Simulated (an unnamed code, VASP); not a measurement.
## One calculation of B11As12, two programs

```
CELL_PARAMETERS angstrom
4.76788 0.00000 0.00000
-2.38394 5.33065 0.00000
0.00000 0.00000 26.72742
ATOMIC_POSITIONS crystal
As 0.07883 0.74684 0.28043
As 0.81138 0.08465 0.31703
As 0.48864 0.49819 0.35938
As 0.19824 0.89947 0.40078
As 0.89567 0.29909 0.43977
As 0.59557 0.69944 0.47998
As 0.29618 0.10064 0.52002
As 0.99658 0.50100 0.56023
As 0.69890 0.90045 0.59923
As 0.39041 0.30191 0.64060
As 0.12699 0.71541 0.68305
As 0.73186 0.05318 0.71952
B 0.78650 0.43630 0.31222
B 0.39270 0.80517 0.33969
B 0.09390 0.19571 0.38000
B 0.79652 0.60039 0.42000
B 0.49707 0.00023 0.46047
B 0.19503 0.40002 0.50000
B 0.89688 0.79981 0.53952
B 0.59620 0.19958 0.58000
B 0.29817 0.60417 0.62001
B 0.98767 0.99467 0.66032
B 0.75011 0.36369 0.68775
```

Alike in both runs: functional PBEsol; k mesh 6 × 5 × 1; occupations gaussian, width 0.05 eV; no spin polarisation.

The unnamed code relaxed the structure, and its values are those at the end. VASP's run is a single point on that final structure, the one shown.

|  | VASP | unnamed code |
| --- | --- | --- |
| version | VASP 6.6.1 | unnamed code |
| potentials or method | VASP PAW PBE potentials, release 64 (As, B) | scalar-relativistic, plane waves, PAW |
| plane-wave cutoff (eV) | 520 | 420 |
| valence electrons in the cell | 93 | 213 |

|  | VASP | unnamed code | unnamed code less VASP |
| --- | --- | --- | --- |
| gap on the k mesh at the Fermi level (eV) | none | none | - |
| rms of the force components (eV/Å) | 0.023 | 0.008 | -0.0148 |
| work function, face that differs most (eV) | 4.36 | 4.36 | +0.002 |

VASP's potentials were made for PBE, not for PBEsol. A gap of «none» marks a metal or a gap that the smearing closes. VASP's potentials hold 93 valence electrons a cell and the unnamed code's 213, so a difference there can come from the potentials and not from the codes.

Run times:

- unnamed code: 6.5 min of wall time on 2 threads of an Intel Xeon Platinum 8488C (Sapphire Rapids), started by `dft run input.yaml --threads 2 --pin off --max-ram 5120MiB --backend cpu --events-out ev --progress --plain --runs-dir out`.

Each time is that of a single run on a shared host, so it is rough. The unnamed code's time covers its whole relaxation, of 6 steps. The unnamed code was a development build. These times show the scale of the cost.
